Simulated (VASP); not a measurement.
A run of VASP 6.6.1 is set up as follows.

File INCAR:

```
PREC = Accurate ; ENCUT = 600
EDIFF = 1E-8 ; ISMEAR = 0
SIGMA = 0.01 ; LREAL = F
LASPH = T ; NELM = 60
ALGO = Normal ; ISIF = 3
LWAVE = F ; LCHARG = F
GGA = PS ; NBANDS = 16
IBRION = 6 ; NFREE = 2
POTIM = 0.015 ; NSW = 1
```

Contents of KPOINTS:

```
regular mesh
0
Gamma
  8 8 6
```

The input POSCAR:

```
SiC
1.0
    3.0341541604      0.0000000000      0.0000000000
   -1.5170770802      2.6276545819      0.0000000000
    0.0000000000      0.0000000000      4.9769980208
Si C
2 2
Direct
    0.3333333333      0.6666666667      0.0045992656
    0.6666666667      0.3333333333      0.5045992656
    0.3333333333      0.6666666667      0.3804007344
    0.6666666667      0.3333333333      0.8804007344
```

Potentials or basis: VASP PAW PBE potentials, release 64 (Si, C).

The run is started by

```sh
$ cat potpaw_PBE.64/Si/POTCAR potpaw_PBE.64/C/POTCAR > POTCAR
$ mpirun -np 1 vasp_std > vasp.out
```

Question: Estimate the Voigt bulk modulus.

Answer: 261 GPa.

Question: Predict the highest phonon frequency at Γ, LO-TO splitting left out.

Answer: 868 cm⁻¹.

Elastic tensor in Voigt notation (GPa, in the Cartesian axes of the cell as first typed):
```
554 147  85   0   0   0
147 554  85   0   0   0
 85  85 602   0   0   0
  0   0   0 153   0   0
  0   0   0   0 153   0
  0   0   0   0   0 204
```

On the elastic constants: the cell is under a pressure of 10.2 GPa, the mean of the first three numbers on the first "in kB" line of OUTCAR. By the convention of its IBRION = 6 tables, VASP leaves the pressure out of the nine constants of the upper-left block (C11, C12, …, C33). The slopes of stress against strain, which give the moduli and decide stability, include it. So 10.2 GPa was added to those nine, and the others, such as C44, are unchanged. That makes C11 554 GPa in place of 544, and the Voigt bulk modulus 261 GPa in place of 250.

Caveat: the cell is under stress, which shifts elastic constants; the PAW data sets were made with another functional, which shifts forces and pressure a little.

Timing: the PBEsol elastic-constant run behind this (4 atoms in its input) needed 5.5 min on one MPI rank of Intel Xeon 6975P-C (Granite Rapids). The host was shared with other jobs, which can slow a run.
